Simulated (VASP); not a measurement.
# Si16C15 (a cell with a defect) in VASP: notebook

Runs on Si16C15 (a cell with a defect). Level: PBE. Tasks: single point.

Everything below comes from runs of VASP 6.6.1. Logs are shortened: lines on timing, memory, paths and dates and some standing lists are left out, and cuts for length are marked.

## (1) The cell of the first run

The cell holds a defect, 31 atoms: a = 7.586 Å, b = 7.586 Å, c = 7.586 Å, α = 109.47°, β = 109.47°, γ = 109.47°.

## (2) Single point, PBE

INCAR

```
PREC     = Accurate       # precision mode
ENCUT    = 520            # plane-wave cutoff, eV
EDIFF    = 1E-6           # SCF threshold, eV
ISMEAR   = -1             # smearing method
SIGMA    = 0.01           # smearing width, eV
LREAL    = Auto         
LASPH    = T              # aspherical terms in the spheres
NELM     = 120            # most SCF steps
ALGO     = Normal         # electronic algorithm
ISIF     = 2              # what is computed and relaxed
LWAVE    = F              # write WAVECAR
LCHARG   = F              # write CHGCAR
GGA      = PE             # functional
NELECT   = 122.0        
NBANDS   = 83             # bands
GGA_COMPAT= F
```

KPOINTS

```
Automatic mesh
0
Gamma
  1 1 1
```

POSCAR

```
Si16C15
1.0
   -4.3797050000      4.3797050000     -4.3797050000
    4.3797050000      4.3797050000      4.3797050000
    4.3797050000     -4.3797050000     -4.3797050000
Si C
16 15
Direct
    0.0026496219      0.0020609213      0.7519756326
   -0.0000429702      0.2500859210      0.5012508406
   -0.0000347830      0.5006965129      0.2506364816
    0.0026570236      0.7514327682      0.0025978388
    0.2506770291     -0.0005367449      0.4986767528
    0.2327378440      0.2500636433      0.2506268969
    0.2506863492      0.4981092768      0.0000176133
    0.2532765974      0.7514302437      0.7519790317
    0.5013030718     -0.0184817340      0.2506369531
    0.5012975917      0.2500684580     -0.0179190170
    0.5012961524      0.5006970720      0.7492883182
    0.5012945189      0.7487427693      0.5012535031
    0.7493390908     -0.0005536809     -0.0000048320
    0.7519213385      0.2500847573      0.7492916173
    0.7699180581      0.5187070204      0.5192403026
    0.7519139039      0.7487352220      0.2506183129
    0.0024784160     -0.0006852601     -0.0001415017
    0.0012928347      0.2500809062      0.7506266653
    0.0001227740      0.4981490086      0.4986952897
    0.0012952242      0.7500764755      0.2506298261
    0.2505294687     -0.0006867036      0.7517962230
    0.2532369202      0.2500735150      0.5013977891
    0.2532446413      0.5008308086      0.2506372833
    0.2505464063      0.7512540276     -0.0001290274
    0.5012925091      0.0020276863      0.5013961925
    0.5012926712      0.5008281442      0.0025688802
    0.5013015232      0.7500776870      0.7506245764
    0.7520619327      0.0020236723      0.2506133293
    0.7520653489      0.2500687949      0.0025784811
    0.7493658520      0.4981485135      0.7494458571
    0.7493548584      0.7489086340      0.4986850618
```

Potentials or basis: VASP PAW PBE potentials, release 64 (Si, C).

On the command line:

```
$ cat potpaw_PBE.64/Si/POTCAR potpaw_PBE.64/C/POTCAR > POTCAR
$ mpirun -np 1 vasp_gam > vasp.out
```

OUTCAR:

```text
PREC = Accurate
   ENCUT = 520
   EDIFF = 1E-6
   ISMEAR = -1
   LREAL = Auto
   LASPH = T
   NELM = 120
   ISIF = 2
   GGA = PE
   NELECT = 122.0

 ion  position               nearest neighbor table
   1  0.003  0.002  0.752-  17 1.89  21 1.89  18 1.89  31 1.92  15 2.99   7 3.07   2 3.09  14 3.09
                            10 3.09   6 3.09   4 3.10   8 3.10   5 3.11  13 3.11  12 3.11  16 3.11
   2  1.000  0.250  0.501-  19 1.89  28 1.89  18 1.89  22 1.92   6 3.00  14 3.07   1 3.09   7 3.09
                             9 3.09  15 3.09   3 3.10  13 3.10  11 3.11   5 3.11   8 3.11  16 3.11
   3  1.000  0.501  0.251-  19 1.89  29 1.89  20 1.89  23 1.92   6 3.00  16 3.07   5 3.09   4 3.09
                            15 3.09  10 3.09   2 3.10  13 3.10  12 3.11   7 3.11   8 3.11  14 3.11
   4  0.003  0.751  0.003-  17 1.89  24 1.89  20 1.89  30 1.92  15 2.99   5 3.07  16 3.09   3 3.09
                             6 3.09   9 3.09   8 3.10   1 3.10  13 3.11  14 3.11   7 3.11  11 3.11
   5  0.251  0.999  0.499-  22 1.89  25 1.89  20 1.89  21 1.92  10 3.00   4 3.07  16 3.09   3 3.09
                             6 3.09   9 3.09  11 3.10  14 3.10   1 3.11   8 3.11  12 3.11   2 3.11
   6  0.233  0.250  0.251-  17 1.86  23 1.86  22 1.86  13 3.00   2 3.00   3 3.00   4 3.09   5 3.09
                             1 3.09   7 3.09  11 3.09  12 3.09
   7  0.251  0.498  0.000-  26 1.89  23 1.89  18 1.89  24 1.92   9 3.00   1 3.07  14 3.09   2 3.09
                            10 3.09   6 3.09  16 3.10  12 3.10  11 3.11   3 3.11   4 3.11   8 3.11
   8  0.253  0.751  0.752-  21 1.89  24 1.89  27 1.89  19 1.92  15 2.99  13 3.07  12 3.09  11 3.09
                            10 3.09   9 3.09   4 3.10   1 3.10   5 3.11   3 3.11   2 3.11   7 3.11
   9  0.501  0.982  0.251-  25 1.86  24 1.86  28 1.86  12 3.00  16 3.00   7 3.00   4 3.09   2 3.09
[... 16 lines left out ...]
  18  0.001  0.250  0.751-   1 1.89  14 1.89   2 1.89   7 1.89
  19  0.000  0.498  0.499-  15 1.86   3 1.89   2 1.89   8 1.92
  20  0.001  0.750  0.251-  16 1.89   4 1.89   5 1.89   3 1.89
  21  0.251  0.999  0.752-  10 1.86   1 1.89   8 1.89   5 1.92
  22  0.253  0.250  0.501-   6 1.86   5 1.89  11 1.89   2 1.92
  23  0.253  0.501  0.251-   6 1.86  12 1.89   7 1.89   3 1.92
  24  0.251  0.751  1.000-   9 1.86   4 1.89   8 1.89   7 1.92
  25  0.501  0.002  0.501-   9 1.86   5 1.89  14 1.89  12 1.92
  26  0.501  0.501  0.003-  10 1.86   7 1.89  16 1.89  11 1.92
  27  0.501  0.750  0.751-  12 1.89  13 1.89   8 1.89  11 1.89
  28  0.752  0.002  0.251-   9 1.86  13 1.89   2 1.89  16 1.92
  29  0.752  0.250  0.003-  10 1.86  13 1.89   3 1.89  14 1.92
  30  0.749  0.498  0.749-  15 1.86  14 1.89  11 1.89   4 1.92
  31  0.749  0.749  0.499-  15 1.86  12 1.89  16 1.89   1 1.92

  LATTYP: Found a body centered cubic cell.
 ALAT       =     8.7594100000

  Lattice vectors:

 A1 = (  -4.3797050000,   4.3797050000,  -4.3797050000)
 A2 = (   4.3797050000,   4.3797050000,   4.3797050000)
 A3 = (   4.3797050000,  -4.3797050000,  -4.3797050000)

Analysis of symmetry for initial positions (statically):
=====================================================================
 Subroutine PRICEL returns:
 Original cell was already a primitive cell.

 Routine SETGRP: Setting up the symmetry group for a
 body centered cubic supercell.

 Subroutine GETGRP returns: Found  1 space group operations
 (whereof  1 operations were pure point group operations)
 out of a pool of 48 trial point group operations.

The static configuration has the point symmetry C_1 .

Analysis of symmetry for dynamics (positions and initial velocities):
=====================================================================
 Subroutine PRICEL returns:
 Original cell was already a primitive cell.

 Routine SETGRP: Setting up the symmetry group for a
 body centered cubic supercell.

 Subroutine GETGRP returns: Found  1 space group operations
 (whereof  1 operations were pure point group operations)
 out of a pool of 48 trial point group operations.

The dynamic configuration has the point symmetry C_1 .

 Subroutine INISYM returns: Found  1 space group operations
 (whereof  1 operations are pure point group operations),
 and found     1 'primitive' translations

----------------------------------------------------------------------------------------

                                     Primitive cell

  volume of cell :     336.0428

  direct lattice vectors                    reciprocal lattice vectors
    -4.379705000  4.379705000 -4.379705000     0.000000000  0.114162940 -0.114162940
     4.379705000  4.379705000  4.379705000     0.114162940  0.114162940  0.000000000
     4.379705000 -4.379705000 -4.379705000     0.114162940  0.000000000 -0.114162940

[... 71 lines left out ...]

 KPOINTS: Automatic mesh

Automatic generation of k-mesh.
 Grid dimensions read from file:
 generate k-points for:    1    1    1

 Generating k-lattice:

  Cartesian coordinates                     Fractional coordinates (reciprocal lattice)
     0.000000000  0.114162940 -0.114162940     1.000000000  0.000000000  0.000000000
     0.114162940  0.114162940  0.000000000     0.000000000  1.000000000  0.000000000
     0.114162940  0.000000000 -0.114162940     0.000000000  0.000000000  1.000000000

  Length of vectors
     0.161450778  0.161450778  0.161450778

  Shift w.r.t. Gamma in fractional coordinates (k-lattice)
     0.000000000  0.000000000  0.000000000

 Subroutine IBZKPT returns following result:
 ===========================================

 Found      1 irreducible k-points:

 Following reciprocal coordinates:
            Coordinates               Weight
  0.000000  0.000000  0.000000      1.000000
   k-points           NKPTS =      1   k-points in BZ     NKDIM =      1   number of bands    NBANDS=     83
   number of dos      NEDOS =    301   number of ions     NIONS =     31
   total plane-waves  NPLWV = 175616
   dimension x,y,z NGX =    56 NGY =   56 NGZ =   56
   dimension x,y,z NGXF=   112 NGYF=  112 NGZF=  112
   ions per type =              16  15
   NGX,Y,Z   is equivalent  to a cutoff of  12.27, 12.27, 12.27 a.u.
   NGXF,Y,Z  is equivalent  to a cutoff of  24.55, 24.55, 24.55 a.u.
 SYSTEM =  unknown system
   PREC   = accura    normal or accurate (medium, high low for compatibility)
   ISTART =      0    job   : 0-new  1-cont  2-samecut
   ICHARG =      2    charge: 1-file 2-atom 10-const
   ISPIN  =      1    spin polarized calculation?
   LNONCOLLINEAR =      F non collinear calculations
   LSORBIT =      F    spin-orbit coupling
   LASPH  =      T    aspherical Exc in radial PAW
   ENCUT  =  520.0 eV  38.22 Ry    6.18 a.u.  14.10 14.10 14.10*2*pi/ulx,y,z
   NELM   =    120;   NELMIN=  2; NELMDL= -5     # of ELM steps
   EDIFF  = 0.1E-05   stopping-criterion for ELM
   LREAL  =      T    real-space projection
   EDIFFG = 0.1E-04   stopping-criterion for IOM
   NSW    =      0    number of steps for IOM
   IBRION =     -1    ionic relax: 0-MD 1-quasi-New 2-CG
   NFREE  =      0    steps in history (QN), initial steepest desc. (CG)
   ISIF   =      2    stress and relaxation
   ISYM   =      2    0-nonsym 1-usesym 2-fastsym
   POTIM  = 0.5000    time-step for ionic-motion
   TEBEG  =    0.0;   TEEND  =   0.0 temperature during run
   PSTRESS=    0.0 pullay stress
   NELECT =     122.0000    total number of electrons
   NUPDOWN=      -1.0000    fix difference up-down
   EMIN   =  10.00;   EMAX   =-10.00  energy-range for DOS
   EFERMI =   0.00;   METHOD = LEGACY
   ISMEAR =    -1;   SIGMA  =   0.01  broadening in eV -4-tet -1-fermi 0-gaus
   EFERMI_NEDOS =   21; number of points for ismear=-14 and -15
   IALGO  =     38    algorithm
   IMIX   =      4    mixing-type and parameters
     AMIX     =   0.40;   BMIX     =  1.00
     AMIX_MAG =   1.60;   BMIX_MAG =  1.00
  volume/ion in A,a.u.               =      10.84        73.15
  Fermi-wavevector in a.u.,A,eV,Ry     =   1.167876  2.206965 18.557441  1.363933
  Thomas-Fermi vector in A             =   2.304370
   LORBIT       =      0    0 simple, 1 ext, 2 COOP (PROOUT), +10 PAW based schemes
   GGA     = PE    functional components
   LHFCALC =     F    Hartree Fock is set to
   AEXX    =    0.0000 exact exchange contribution
   IVDW    =     0    specifies the selected vdW correction
   LEPSILON=     F    determine dielectric tensor
   LRPA    =     F    only Hartree local field effects (RPA)
 non-spin polarized calculation
  energy-cutoff  :      520.00
  volume of cell :      336.04
 maximum number of plane-waves:      4475
   NGX = 29   NGY = 29   NGZ = 29

 number of electron     121.9999993 magnetization

 Free energy of the ion-electron system (eV)
  ---------------------------------------------------
  ext. energy  EPLUGINS =         0.00000000
  ---------------------------------------------------
  free energy    TOTEN  =      -244.20573592 eV

  energy without entropy =     -244.20573592  energy(sigma->0) =     -244.20573592

 E-fermi :   7.7245     XC(G=0): -11.0894

 val. band max:        7.4131579120   @ k =   0.0000   0.0000   0.0000
 cond. band min:       9.4124675779   @ k =   0.0000   0.0000   0.0000
 fundamental gap:      1.9993096659
 Fermi energy:         7.7244965815

 k-point     1 :       0.0000    0.0000    0.0000
  band No.  band energies     occupation
      1      -7.4086      2.00000
      2      -4.6542      2.00000
      3      -4.6539      2.00000
      4      -4.6537      2.00000
      5      -4.5340      2.00000
      6      -4.5338      2.00000
[... 65 lines left out ...]
     72      13.2558      0.00000
     73      13.2561      0.00000
 [bands above 73 left out]

------------------------ aborting loop because EDIFF is reached ----------------------------------------

  FORCE on cell =-STRESS in cart. coord.  units (eV):
  Direction    XX          YY          ZZ          XY          YZ          ZX
  --------------------------------------------------------------------------------------
  -------------------------------------------------------------------------------------
  Total      -20.1472943    -20.1486798    -20.1390554     -0.0111954     -0.0091279      0.0032470
  in kB      -96.0578240    -96.0644298    -96.0185428     -0.0533772     -0.0435197      0.0154809
  external PRESSURE =     -96.0469322 kB  Pullay stress =       0.0000000 kB

 VOLUME and BASIS-vectors are now :
 -----------------------------------------------------------------------------
  energy-cutoff  :      520.00
  volume of cell :      336.04
      direct lattice vectors                 reciprocal lattice vectors
    -4.379705000  4.379705000 -4.379705000     0.000000000  0.114162940 -0.114162940
     4.379705000  4.379705000  4.379705000     0.114162940  0.114162940  0.000000000
     4.379705000 -4.379705000 -4.379705000     0.114162940  0.000000000 -0.114162940

 POSITION                                       TOTAL-FORCE (eV/Angst)
 -----------------------------------------------------------------------------------
      3.29085     -3.27280     -3.29601        -0.004808     -0.006864     -0.000708
     -1.08888      3.27949     -5.47955        -0.002421      0.001702      0.002422
     -1.08894      5.47474     -3.28436        -0.001103     -0.002917     -0.001435
      3.29079      3.29131      3.26804        -0.003240      0.000511      0.006760
      5.46352      3.29119      1.09541         0.002405      0.002355     -0.002301
      1.17355      1.01686     -1.02179         0.005963     -0.004086      0.002042
[... 23 lines left out ...]
      2.18209      2.18139     -4.38261        -0.006613     -0.019754     -0.008414
      2.18214      4.37786     -2.18605        -0.008278      0.000502      0.013304
 -----------------------------------------------------------------------------------
    total drift:                               -0.003848     -0.006274      0.027477

  FREE ENERGIE OF THE ION-ELECTRON SYSTEM (eV)
  ---------------------------------------------------
  free  energy   TOTEN  =      -244.2057359223 eV

  energy  without entropy=     -244.2057359223  energy(sigma->0) =     -244.20573592
```

Run time: 64 s. Hardware: 1 thread of Intel Xeon 8481C, shared host; peak memory 0.38 GiB.

Results:

```yaml
Free_energy: -244.2057 eV
Largest_force: 0.022 eV/Å
```

Forces on the atoms (eV/Å):
```
Si  -0.005 -0.007 -0.001
Si  -0.002  0.002  0.002
Si  -0.001 -0.003 -0.001
Si  -0.003  0.001  0.007
Si   0.002  0.002 -0.002
Si   0.006 -0.004  0.002
Si   0.006  0.003  0.000
Si   0.004 -0.007  0.007
Si  -0.005 -0.004 -0.004
Si  -0.005  0.006  0.004
Si  -0.003 -0.003 -0.004
Si  -0.003  0.003  0.007
Si   0.005  0.001 -0.003
Si   0.006 -0.006  0.003
Si   0.004  0.002 -0.003
Si   0.006 -0.003  0.006
C   -0.002 -0.003  0.007
C   -0.003  0.006 -0.013
C   -0.011  0.003 -0.004
C   -0.004  0.006 -0.013
C   -0.001 -0.010 -0.001
C    0.005 -0.005 -0.001
C    0.004  0.002  0.009
C    0.002  0.011  0.013
C    0.016  0.004 -0.008
C    0.009  0.003  0.002
C   -0.003  0.005 -0.013
C   -0.002  0.009 -0.004
C   -0.004  0.005 -0.001
C   -0.007 -0.020 -0.008
C   -0.008  0.001  0.013
```

Caveat: the k points lie up to 1.01 Å⁻¹ apart, too coarse for converged energies, forces and pressures; the cell carries a net charge on a neutralising background, which shifts energy and pressure; the cell is charged against a uniform background, so pressure and absolute levels hang on convention.

## (3) Single point, PBE

INCAR

```
ALGO = Normal ; EDIFF = 1E-6
ENCUT = 520 ; GGA = PE
GGA_COMPAT = False ; ISIF = 2
ISMEAR = -1 ; LASPH = True
LCHARG = False ; LREAL = Auto
LWAVE = False ; NBANDS = 83
NELM = 120 ; PREC = Accurate
SIGMA = 0.01
```

KPOINTS

```
k-points
0
Gamma
  1 1 1
```

POSCAR

```
Si16C15
1.0
   -4.3797050000      4.3797050000     -4.3797050000
    4.3797050000      4.3797050000      4.3797050000
    4.3797050000     -4.3797050000     -4.3797050000
Si C
16 15
Direct
   -0.0001538916      0.0004374724      0.7441962415
   -0.0015453096      0.2437402747      0.4995008796
   -0.0015722520      0.4997205291      0.2434754167
   -0.0001347123      0.7444587021      0.0002060641
    0.2431549614     -0.0023428519      0.4966576516
    0.2393797071      0.2512548220      0.2510186188
    0.2431585004      0.4969144041     -0.0026038283
    0.2568434404      0.7549788171      0.7547385041
    0.4991344166     -0.0135839058      0.2457412086
    0.4991585050      0.2460117748     -0.0138155424
    0.4991382981      0.5000960110      0.7422106055
    0.4991543951      0.7424672438      0.4998595796
    0.7414478829     -0.0027090866     -0.0029643549
    0.7551291697      0.2536271279      0.7526502356
    0.7589460934      0.5110691245      0.5107965034
    0.7551324804      0.7528958001      0.2534013136
    0.0014318316     -0.0023193343     -0.0025583915
   -0.0008518839      0.2486729129      0.7484364815
   -0.0031463306      0.4953976352      0.4951453351
   -0.0008567929      0.7486612683      0.2484306591
    0.2493980759     -0.0019933991      0.7508456620
    0.2522576292      0.2496558558      0.4991190046
    0.2522741829      0.4993610300      0.2494166845
    0.2493824356      0.7510746728     -0.0022366803
    0.4991395539      0.0019965957      0.4993876300
    0.4991575917      0.4996647034      0.0017432681
    0.4991432071      0.7486852425      0.7484413905
    0.7489042070      0.0008478882      0.2475267170
    0.7489112851      0.2477586961      0.0005887383
    0.7460273009      0.4965383513      0.7459879147
    0.7460271868      0.7462545993      0.4963064864
```

Potentials or basis: VASP PAW PBE potentials, release 64 (Si, C).

On the command line:

```
$ cat potpaw_PBE.64/Si/POTCAR potpaw_PBE.64/C/POTCAR > POTCAR
$ mpirun -np 1 vasp_gam > vasp.out
```

Wall time 42 s (1 thread of Intel Xeon 8481C, shared host); peak memory 0.39 GiB.

Results (log left out):

| Item | Value |
| --- | --- |
| Free energy | -225.7384 eV |
| Pressure | -0.3 GPa |
| Largest force | 0.015 eV/Å |

Forces on the atoms (eV/Å):
```
Si  -0.003  0.002 -0.001
Si  -0.002 -0.001  0.002
Si  -0.004  0.001  0.000
Si  -0.004 -0.001 -0.001
Si   0.003 -0.001 -0.001
Si   0.010  0.001 -0.001
Si   0.005 -0.001 -0.001
Si   0.004 -0.001  0.000
Si  -0.009 -0.002 -0.004
Si  -0.008  0.004  0.001
Si  -0.007  0.004  0.003
Si  -0.006 -0.004 -0.002
Si   0.004  0.000 -0.001
Si   0.004  0.001  0.000
Si   0.008 -0.003  0.001
Si   0.004  0.001  0.000
C    0.001 -0.010  0.009
C   -0.013 -0.002  0.007
C    0.000  0.010 -0.011
C   -0.012 -0.002  0.008
C   -0.002 -0.002  0.008
C    0.007 -0.009 -0.005
C    0.007  0.003  0.009
C   -0.001 -0.006  0.001
C    0.005 -0.008 -0.008
C    0.007  0.004  0.005
C   -0.012 -0.002  0.007
C   -0.001  0.004 -0.011
C    0.000  0.008 -0.003
C    0.009 -0.002 -0.012
C    0.006  0.013  0.000
```

Stress tensor (GPa, compression positive):
```
-1.34  0.00  0.00
 0.00  0.26 -0.01
 0.00 -0.01  0.27
```

Levels at points of the mesh, in eV from the Fermi level:
| k point | band 59 | band 60 | band 61 | band 62 | band 63 | band 64 | band 65 | band 66 |
| --- | --- | --- | --- | --- | --- | --- | --- | --- |
| (0.00, 0.00, 0.00) | -1.86 | -1.83 | -1.83 | -0.15 | 0.15 | 0.32 | 1.00 | 1.13 |

Caveat: the k points lie up to 1.01 Å⁻¹ apart, too coarse for converged energies, forces and pressures.

(Continued in part 2 of 2.)
